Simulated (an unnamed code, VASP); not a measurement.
## CaO in VASP and in the unnamed code

```
Ca O
1.0
     1.67482    0.96696    5.82644
    -1.67482    0.96696    5.82644
     0.00000   -1.93391    5.82644
Ca O
2 2
Cartesian
  0.0000 0.0000 10.2163
  0.0000 0.0000 7.2531
  0.0000 0.0000 17.4597
  0.0000 0.0000 2.9429
```

Alike in both runs: functional PBE; k mesh 12 × 12 × 12; no spin polarisation.

The unnamed code relaxed the structure, and its values are those at the end. VASP's run is a single point on that final structure, the one shown.

```csv
,VASP,unnamed code
version,VASP 6.6.1,unnamed code
potentials or method,"VASP PAW PBE potentials, release 64 (Ca_sv, O)","scalar-relativistic, plane waves, PAW"
plane-wave cutoff (eV),520,420
occupations,"gaussian, width 0.01 eV",fixed
valence electrons in the cell,32,32
```

VASP gave:

| Quantity | Value |
| --- | --- |
| gap on the k mesh at the Fermi level (eV) | 3.69 |
| least direct gap on the mesh (eV) | 4.00 |
| pressure (GPa) | 0.5 |

Task: Which values does the unnamed code return?

Result: gap on the k mesh at the Fermi level (eV): 3.70; least direct gap on the mesh (eV): 4.02; pressure (GPa): 0.0.

How long it took:

- unnamed code: 91 s of wall time on 1 thread of an Arm Neoverse V2, started by `dft run input.yaml --threads 1 --pin off --max-ram 2560MiB --backend cpu --events-out ev --progress --plain --runs-dir out`.

Each run was timed once on a shared host, so it is rough. The unnamed code's time covers its whole relaxation, of 5 steps. The unnamed code was a development build. These times show the scale of the cost.
